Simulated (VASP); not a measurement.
# Ag (R-3m) in VASP: a series of runs

Ag is run at these levels: LDA; tasks: single point.

Everything below comes from runs of VASP 6.6.1. Logs are shortened: lines on timing, memory, paths and dates and some standing lists are left out, and cuts for length are marked.

### 1 The cell of the first run

The structure is trigonal, space group R-3m (No. 166). The conventional cell has a = 2.918 Å, b = 2.918 Å, c = 6.936 Å, α = 90.00°, β = 90.00°, γ = 120.00°. Ag (site symmetry -3m) has 12 Ag at 2.86 to 2.92 Å within 3.8 Å.

### 2 Single point, LDA (equal xy, yz and zx shear strains of -2 %)

Input file INCAR:

```
PREC = Accurate
ENCUT = 520
EDIFF = 1E-6
ISMEAR = -1
SIGMA = 0.05
LREAL = F
LASPH = T
NELM = 60
ALGO = Normal
ISIF = 2
LWAVE = F
LCHARG = F
GGA = CA
NBANDS = 12
```

Input file KPOINTS:

```
regular mesh
0
Gamma
  15 15 15
```

Input file POSCAR:

```
Ag
1.0
   -0.0408620000      2.0226690000      2.0226690000
    2.0226690000     -0.0408620000      2.0226690000
    2.0226690000      2.0226690000     -0.0408620000
Ag
1
Direct
    0.0000000000      0.0000000000      0.0000000000
```

Potentials or basis: VASP PAW LDA potentials, release 64 (Ag).

Command:

```
> cat potpaw_LDA.64/Ag/POTCAR > POTCAR
> mpirun -np 1 vasp_std > vasp.out
```

OUTCAR:

```text
PREC = Accurate
   ENCUT = 520
   EDIFF = 1E-6
   ISMEAR = -1
   LREAL = F
   LASPH = T
   NELM = 60
   ISIF = 2
   GGA = CA

 ion  position               nearest neighbor table
   1  0.000  0.000  0.000-

  LATTYP: Found a trigonal (rhomboedric) cell.
 ALAT       =     2.8607777736
 COS(alpha) =     0.4797000918

  Lattice vectors:

 A1 = (  -0.0408620000,   2.0226690000,   2.0226690000)
 A2 = (   2.0226690000,  -0.0408620000,   2.0226690000)
 A3 = (   2.0226690000,   2.0226690000,  -0.0408620000)

Analysis of symmetry for initial positions (statically):
=====================================================================
 Subroutine PRICEL returns:
 Original cell was already a primitive cell.

 Routine SETGRP: Setting up the symmetry group for a
 trigonal (rhombohedral) supercell.

 Subroutine GETGRP returns: Found 12 space group operations
 (whereof 12 operations were pure point group operations)
 out of a pool of 12 trial point group operations.

The static configuration has the point symmetry D_3d.

Analysis of symmetry for dynamics (positions and initial velocities):
=====================================================================
 Subroutine PRICEL returns:
 Original cell was already a primitive cell.

 Routine SETGRP: Setting up the symmetry group for a
 trigonal (rhombohedral) supercell.

 Subroutine GETGRP returns: Found 12 space group operations
 (whereof 12 operations were pure point group operations)
 out of a pool of 12 trial point group operations.

The dynamic configuration has the point symmetry D_3d.

 Subroutine INISYM returns: Found 12 space group operations
 (whereof 12 operations are pure point group operations),
 and found     1 'primitive' translations

----------------------------------------------------------------------------------------

                                     Primitive cell

  volume of cell :      17.0517

  direct lattice vectors                    reciprocal lattice vectors
    -0.040862000  2.022669000  2.022669000    -0.239830639  0.244775601  0.244775601
     2.022669000 -0.040862000  2.022669000     0.244775601 -0.239830639  0.244775601
     2.022669000  2.022669000 -0.040862000     0.244775601  0.244775601 -0.239830639

  length of vectors
     2.860777774  2.860777774  2.860777774     0.421128158  0.421128158  0.421128158

  position of ions in fractional coordinates (direct lattice)
     0.000000000  0.000000000  0.000000000

  ion indices of the primitive-cell ions
   primitive index   ion index
                 1           1

----------------------------------------------------------------------------------------

 KPOINTS: regular mesh

Automatic generation of k-mesh.
 Grid dimensions read from file:
 generate k-points for:   15   15   15

 Generating k-lattice:

  Cartesian coordinates                     Fractional coordinates (reciprocal lattice)
    -0.015988709  0.016318373  0.016318373     0.066666667 -0.000000000 -0.000000000
     0.016318373 -0.015988709  0.016318373    -0.000000000  0.066666667 -0.000000000
     0.016318373  0.016318373 -0.015988709    -0.000000000 -0.000000000  0.066666667

  Length of vectors
     0.028075211  0.028075211  0.028075211

  Shift w.r.t. Gamma in fractional coordinates (k-lattice)
     0.000000000  0.000000000  0.000000000

 Subroutine IBZKPT returns following result:
 ===========================================

 Found    344 irreducible k-points:

 Following reciprocal coordinates:
            Coordinates               Weight
  0.000000  0.000000  0.000000      1.000000
  0.066667 -0.000000 -0.000000      6.000000
  0.133333  0.000000  0.000000      6.000000
  0.200000  0.000000 -0.000000      6.000000
  0.266667  0.000000  0.000000      6.000000
  0.333333  0.000000 -0.000000      6.000000
[... 16 lines left out ...]
  0.133333  0.133333  0.000000      6.000000
  0.200000  0.133333 -0.000000     12.000000
 [... further k-points ...]
   k-points           NKPTS =    344   k-points in BZ     NKDIM =    344   number of bands    NBANDS=     12
   number of dos      NEDOS =    301   number of ions     NIONS =      1
   total plane-waves  NPLWV =  13824
   dimension x,y,z NGX =    24 NGY =   24 NGZ =   24
   dimension x,y,z NGXF=    48 NGYF=   48 NGZF=   48
   ions per type =               1
   NGX,Y,Z   is equivalent  to a cutoff of  13.95, 13.95, 13.95 a.u.
   NGXF,Y,Z  is equivalent  to a cutoff of  27.89, 27.89, 27.89 a.u.
 SYSTEM =  unknown system
   PREC   = accura    normal or accurate (medium, high low for compatibility)
   ISTART =      0    job   : 0-new  1-cont  2-samecut
   ICHARG =      2    charge: 1-file 2-atom 10-const
   ISPIN  =      1    spin polarized calculation?
   LNONCOLLINEAR =      F non collinear calculations
   LSORBIT =      F    spin-orbit coupling
   LASPH  =      T    aspherical Exc in radial PAW
   ENCUT  =  520.0 eV  38.22 Ry    6.18 a.u.   5.32  5.32  5.32*2*pi/ulx,y,z
   NELM   =     60;   NELMIN=  2; NELMDL= -5     # of ELM steps
   EDIFF  = 0.1E-05   stopping-criterion for ELM
   LREAL  =      F    real-space projection
   EDIFFG = 0.1E-04   stopping-criterion for IOM
   NSW    =      0    number of steps for IOM
   IBRION =     -1    ionic relax: 0-MD 1-quasi-New 2-CG
   NFREE  =      0    steps in history (QN), initial steepest desc. (CG)
   ISIF   =      2    stress and relaxation
   ISYM   =      2    0-nonsym 1-usesym 2-fastsym
   POTIM  = 0.5000    time-step for ionic-motion
   TEBEG  =    0.0;   TEEND  =   0.0 temperature during run
   PSTRESS=    0.0 pullay stress
   NELECT =      11.0000    total number of electrons
   NUPDOWN=      -1.0000    fix difference up-down
   EMIN   =  10.00;   EMAX   =-10.00  energy-range for DOS
   EFERMI =   0.00;   METHOD = LEGACY
   ISMEAR =    -1;   SIGMA  =   0.05  broadening in eV -4-tet -1-fermi 0-gaus
   EFERMI_NEDOS =   21; number of points for ismear=-14 and -15
   IALGO  =     38    algorithm
   IMIX   =      4    mixing-type and parameters
     AMIX     =   0.40;   BMIX     =  1.00
     AMIX_MAG =   1.60;   BMIX_MAG =  1.00
  volume/ion in A,a.u.               =      17.05       115.07
  Fermi-wavevector in a.u.,A,eV,Ry     =   1.414544  2.673101 27.224374  2.000935
  Thomas-Fermi vector in A             =   2.536075
   LORBIT       =      0    0 simple, 1 ext, 2 COOP (PROOUT), +10 PAW based schemes
   GGA     = CA    functional components
   LHFCALC =     F    Hartree Fock is set to
   AEXX    =    0.0000 exact exchange contribution
   IVDW    =     0    specifies the selected vdW correction
   LEPSILON=     F    determine dielectric tensor
   LRPA    =     F    only Hartree local field effects (RPA)
 non-spin polarized calculation
  energy-cutoff  :      520.00
  volume of cell :       17.05
 maximum number of plane-waves:       483
 NGX is ok and might be reduce to    24

 number of electron      10.9999999 magnetization

 Free energy of the ion-electron system (eV)
  ---------------------------------------------------
  ext. energy  EPLUGINS =         0.00000000
  ---------------------------------------------------
  free energy    TOTEN  =        -3.75486980 eV

  energy without entropy =       -3.75208658  energy(sigma->0) =       -3.75347819

 E-fermi :   8.2484     XC(G=0): -12.5827

 val. band max:        8.2369467546   @ k =   0.4667   0.4667   0.2667
 cond. band min:       8.2588596450   @ k =  -0.2667  -0.2667   0.2000
 fundamental gap:      0.0219128905
 Fermi energy:         8.2483571899

 k-point     1 :       0.0000    0.0000    0.0000
  band No.  band energies     occupation
      1       0.3180      2.00000
      2       3.2945      2.00000
      3       3.2945      2.00000
      4       3.5014      2.00000
      5       4.4317      2.00000
      6       4.4317      2.00000
      7      24.1293      0.00000
      8      27.3290      0.00000
      9      27.3290      0.00000
     10      28.4050      0.00000
     11      32.6043      0.00000
     12      33.3615      0.00000

 k-point     2 :       0.0667   -0.0000   -0.0000
  band No.  band energies     occupation
      1       0.4545      2.00000
      2       3.2749      2.00000
      3       3.3260      2.00000
      4       3.5314      2.00000
      5       4.4192      2.00000
      6       4.4196      2.00000
      7      24.1206      0.00000
      8      26.3300      0.00000
      9      27.4014      0.00000
     10      28.3891      0.00000
     11      32.4923      0.00000
     12      33.1671      0.00000

 k-point     3 :       0.1333    0.0000    0.0000
  band No.  band energies     occupation
      1       0.8406      2.00000
      2       3.2301      2.00000
      3       3.3994      2.00000
      4       3.6164      2.00000
      5       4.4040      2.00000
      6       4.4052      2.00000
      7      23.2520      0.00000
      8      25.1600      0.00000
      9      27.5658      0.00000
     10      28.4634      0.00000
     11      31.4254      0.00000
     12      32.5518      0.00000
[... 286 lines left out ...]
 k-point    23 :       0.1333    0.1333    0.0000
  band No.  band energies     occupation
      1       1.0313      2.00000
      2       3.0787      2.00000
      3       3.5727      2.00000
      4       3.6996      2.00000
      5       4.1787      2.00000
      6       4.5513      2.00000
      7      24.3634      0.00000
      8      25.5474      0.00000
      9      25.7062      0.00000
     10      26.5026      0.00000
     11      31.8392      0.00000
     12      33.1261      0.00000

 k-point    24 :       0.2000    0.1333   -0.0000
  band No.  band energies     occupation
      1       1.4536      2.00000
      2       2.9658      2.00000
      3       3.6611      2.00000
      4       3.8372      2.00000
      5       4.1694      2.00000
      6       4.6226      2.00000
      7      22.9427      0.00000
      8      24.8088      0.00000
      9      25.6777      0.00000
     10      26.4978      0.00000
     11      30.1613      0.00000
     12      33.2021      0.00000

 [... further k-points ...]

------------------------ aborting loop because EDIFF is reached ----------------------------------------

  FORCE on cell =-STRESS in cart. coord.  units (eV):
  Direction    XX          YY          ZZ          XY          YZ          ZX
  --------------------------------------------------------------------------------------
  -------------------------------------------------------------------------------------
  Total       -0.7565810     -0.7565810     -0.7565810      0.0507439      0.0507439      0.0507439
  in kB      -71.0883286    -71.0883286    -71.0883286      4.7678914      4.7678914      4.7678914
  external PRESSURE =     -71.0883286 kB  Pullay stress =       0.0000000 kB

 VOLUME and BASIS-vectors are now :
 -----------------------------------------------------------------------------
  energy-cutoff  :      520.00
  volume of cell :       17.05
      direct lattice vectors                 reciprocal lattice vectors
    -0.040862000  2.022669000  2.022669000    -0.239830639  0.244775601  0.244775601
     2.022669000 -0.040862000  2.022669000     0.244775601 -0.239830639  0.244775601
     2.022669000  2.022669000 -0.040862000     0.244775601  0.244775601 -0.239830639

 POSITION                                       TOTAL-FORCE (eV/Angst)
 -----------------------------------------------------------------------------------
      0.00000      0.00000      0.00000         0.000000      0.000000      0.000000
 -----------------------------------------------------------------------------------
    total drift:                               -0.000000      0.000000     -0.000000

  FREE ENERGIE OF THE ION-ELECTRON SYSTEM (eV)
  ---------------------------------------------------
  free  energy   TOTEN  =        -3.7548698003 eV

  energy  without entropy=       -3.7520865769  energy(sigma->0) =       -3.75347819
```

Run time: 29 s. Hardware: 1 thread of Intel Xeon Platinum 8259CL at 2.50GHz (Skylake/Cascade Lake), shared host; peak memory 0.18 GiB.

Results:

```
Free energy            : -3.7549 eV
Pressure               : -7.1 GPa
Band gap on the k mesh : zero (an odd number of electrons rules out a gap without spin polarisation)
```

Levels at points of the mesh, in eV from the Fermi level:
| k point | band 2 | band 3 | band 4 | band 5 | band 6 | band 7 | band 8 | band 9 | band 10 | band 11 |
| --- | --- | --- | --- | --- | --- | --- | --- | --- | --- | --- |
| (0.00, 0.00, 0.00) | -4.95 | -4.95 | -4.75 | -3.82 | -3.82 | 15.88 | 19.08 | 19.08 | 20.16 | 24.36 |

Caveat: the cell differs from its parent crystal (equal xy, yz and zx shear strains of -2 %); the cell stands under tension.

### 3 Single point, LDA (equal xy, yz and zx shear strains of +1 %)

Input file INCAR:

```
SYSTEM = Ag
PREC     = Accurate       ! precision mode
ENCUT    = 520            ! plane-wave cutoff, eV
EDIFF    = 1E-6           ! SCF threshold, eV
ISMEAR   = -1             ! smearing method
SIGMA    = 0.05           ! smearing width, eV
LREAL    = .False.        ! projectors in reciprocal space
LASPH    = .True.         ! aspherical terms in the spheres
NELM     = 60             ! most SCF steps
ALGO     = Normal         ! electronic algorithm
ISIF     = 2              ! what is computed and relaxed
LWAVE    = .False.        ! write WAVECAR
LCHARG   = .True.         ! write CHGCAR
LELF     = .True.         ! ELF
LVHAR    = .True.       
NBANDS   = 12             ! bands
```

Input file KPOINTS:

```
Automatic mesh
0
Gamma
  15 15 15
  0 0 0
```

Input file POSCAR:

```
Ag
1.0
    0.0204310000      2.0533155000      2.0533155000
    2.0533155000      0.0204310000      2.0533155000
    2.0533155000      2.0533155000      0.0204310000
Ag
1
Direct
    0.0000000000      0.0000000000      0.0000000000
```

Potentials or basis: VASP PAW LDA potentials, release 64 (Ag).

Command:

```
> cat potpaw_LDA.64/Ag/POTCAR > POTCAR
> mpirun -np 1 vasp_std > vasp.out
```

Run time: 29 s. Hardware: 1 thread of Intel Xeon Platinum 8259CL at 2.50GHz (Skylake/Cascade Lake), shared host; peak memory 0.18 GiB.

It converged, with:

```
Free energy            : -3.7558 eV
Pressure               : -7.3 GPa
Band gap on the k mesh : zero (an odd number of electrons rules out a gap without spin polarisation)
```

Stress tensor (GPa, compression positive):
```
-7.26 -0.20 -0.20
-0.20 -7.26 -0.20
-0.20 -0.20 -7.26
```

Levels at points of the mesh, in eV from the Fermi level:
```tsv
k point	band 3	band 4	band 5	band 6	band 7	band 8	band 9	band 10
(0.00, 0.00, 0.00)	-4.87	-4.87	-3.84	-3.84	15.89	19.07	19.57	19.57
```

Caveat: the cell differs from its parent crystal (equal xy, yz and zx shear strains of +1 %); the cell stands under tension.

### 4 Single point, LDA (equal xy, yz and zx shear strains of +3 %)

Input file INCAR:

```
ALGO     = Normal         # electronic algorithm
EDIFF    = 1E-6           # SCF threshold, eV
ENCUT    = 520            # plane-wave cutoff, eV
GGA      = CA             # functional
ISIF     = 2              # what is computed and relaxed
ISMEAR   = -1             # smearing method
LASPH    = T              # aspherical terms in the spheres
LCHARG   = F              # write CHGCAR
LREAL    = F              # projectors in reciprocal space
LWAVE    = F              # write WAVECAR
NBANDS   = 12             # bands
NELM     = 100            # most SCF steps
PREC     = Accurate       # precision mode
SIGMA    = 0.05           # smearing width, eV
```

Input file KPOINTS:

```
k-points
0
Gamma
  15 15 15
```

Input file POSCAR:

```
Ag
1.0
    0.0612930000      2.0737465000      2.0737465000
    2.0737465000      0.0612930000      2.0737465000
    2.0737465000      2.0737465000      0.0612930000
Ag
1
Direct
    0.0000000000      0.0000000000      0.0000000000
```

Command:

```
> cat potpaw_LDA.64/Ag/POTCAR > POTCAR
> mpirun -np 1 vasp_std > vasp.out
```

Run time: 30 s. Hardware: 1 thread of Intel Xeon Platinum 8259CL at 2.50GHz (Skylake/Cascade Lake), shared host; peak memory 0.18 GiB.

Results (log left out):

* Free energy: -3.7526 eV
* Pressure: -6.9 GPa
* Band gap on the k mesh: zero (an odd number of electrons rules out a gap without spin polarisation)

Stress tensor (GPa, compression positive):
```
-6.91 -1.00 -1.00
-1.00 -6.91 -1.00
-1.00 -1.00 -6.91
```

Levels at points of the mesh, in eV from the Fermi level:
```tsv
k point	band 4	band 5	band 6	band 7	band 8	band 9
(0.00, 0.00, 0.00)	-4.77	-3.77	-3.77	15.82	18.58	19.99
```

Caveat: the cell differs from its parent crystal (equal xy, yz and zx shear strains of +3 %); the cell stands under tension.

### 5 Overview

```tsv
cell	gap on the mesh (eV)	pressure (GPa)
a = 2.861 Å, angles 61.3°, 1 atom	none	-7.1
a = 2.904 Å, angles 59.3°, 1 atom	none	-7.3
a = 2.933 Å, angles 58.0°, 1 atom	none	-6.9
```

Alike in all rows: task single point; level LDA; potentials or basis VASP PAW LDA potentials, release 64 (Ag); no spin polarisation; k mesh 15 × 15 × 15; cutoff (eV) 520; smearing fermi-dirac 0.05 eV.

Caveats: the cell stands under tension.

Absolute energies hang on the potentials; compare differences alone.

The gap in the log of VASP goes by the Fermi energy; the results here count the filled bands.